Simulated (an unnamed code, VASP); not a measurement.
**One calculation of NaH, two programs**

INCAR

```
  PREC = Accurate
  ENCUT = 500
  EDIFF = 1E-6
  ISMEAR = 0
  SIGMA = 0.1
  LREAL = False
  LASPH = True
  NELM = 120
  ALGO = Normal
  ISIF = 2
  LWAVE = False
  LCHARG = False
  GGA = PE
  NBANDS = 11
  GGA_COMPAT = False
```

File KPOINTS:

```
Automatic mesh
0
Gamma
  6 6 6
```

Contents of POSCAR:

```
NaH
1.0
    0.0000000000      2.5824686765      2.5824686765
    2.5824686765      0.0000000000      2.5824686765
    2.5824686765      2.5824686765      0.0000000000
Na H
1 1
Direct
    0.0000000000      0.0000000000      0.0000000000
    0.5000000000      0.5000000000      0.5000000000
```

Input for the unnamed code:

```yaml
crystal:
  lattice:
    - [0.0, 2.5824686765, 2.5824686765]
    - [2.5824686765, 0.0, 2.5824686765]
    - [2.5824686765, 2.5824686765, 0.0]
  atoms:
    - { symbol: Na, position: [0.0, 0.0, 0.0] }
    - { symbol: H, position: [0.5, 0.5, 0.5] }
basis:
  ecutwfc: 420
kpoints:
  mp_grid: { grid: [6, 6, 6] }
hamiltonian:
  xc: pbe
scf:
  occupations: { method: gaussian, width: 0.1 }
output:
  forces: true
  stress: true
  eigenvalues: true
```

Alike in both runs: task single point; functional PBE; k mesh 6 × 6 × 6; occupations gaussian, width 0.1 eV; no spin polarisation.

|  | VASP | unnamed code |
| --- | --- | --- |
| version | VASP 6.6.1 | unnamed code |
| potentials or method | VASP PAW PBE potentials, release 64 (Na_pv, H) | scalar-relativistic, plane waves, PAW |
| plane-wave cutoff (eV) | 500 | 420 |
| valence electrons in the cell | 8 | 10 |

The unnamed code gave:

| Item | Value |
| --- | --- |
| gap on the k mesh at the Fermi level (eV) | 3.48 |
| least direct gap on the mesh (eV) | 4.19 |
| pressure (GPa) | -3.2 |

Question: Which values does VASP return?

Answer: gap on the k mesh at the Fermi level (eV): 3.48; least direct gap on the mesh (eV): 4.19; pressure (GPa): -3.3.

VASP's potentials hold 8 valence electrons a cell and the unnamed code's 10, so a difference there can come from the potentials and not from the codes.
